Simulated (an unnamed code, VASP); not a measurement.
BaTe in VASP and in the unnamed code

```
Ba Te
1.0
     4.26247    0.00000    0.00000
     0.00000    4.26247    0.00000
     0.00000    0.00000    4.26247
Ba Te
1 1
Direct
  0.00000 0.00000 0.00000
  0.51354 0.51354 0.51354
```

Change from the starting cell: all Te atoms moved -0.100 Å, as atom 2 towards its neighbour atom 1 (Ba) at 3.691 Å.

Alike in both runs: task single point; functional PBEsol; k mesh 6 × 6 × 6; occupations gaussian, width 0.05 eV; no spin polarisation.

|  | VASP | unnamed code |
| --- | --- | --- |
| version | VASP 6.6.1 | unnamed code |
| potentials or method | VASP PAW PBE potentials, release 64 (Ba_sv, Te) | scalar-relativistic, plane waves, PAW |
| plane-wave cutoff (eV) | 520 | 420 |
| valence electrons in the cell | 16 | 26 |

The unnamed code gave:

| Property | Result |
| --- | --- |
| gap on the k mesh at the Fermi level (eV) | 0.85 |
| least direct gap on the mesh (eV) | 1.01 |
| pressure (GPa) | -2.1 |
| rms of the force components (eV/Å) | 0.041 |

Question: Estimate VASP's values.

Answer: gap on the k mesh at the Fermi level (eV): 0.76; least direct gap on the mesh (eV): 0.91; pressure (GPa): -1.7; rms of the force components (eV/Å): 0.045.

VASP's potentials were made for PBE, not for PBEsol. Atom by atom the forces differ by 0.004 eV/Å (rms over components). VASP's potentials hold 16 valence electrons a cell and the unnamed code's 26, so a difference there can come from the potentials and not from the codes.

Neither program's run includes spin-orbit coupling.
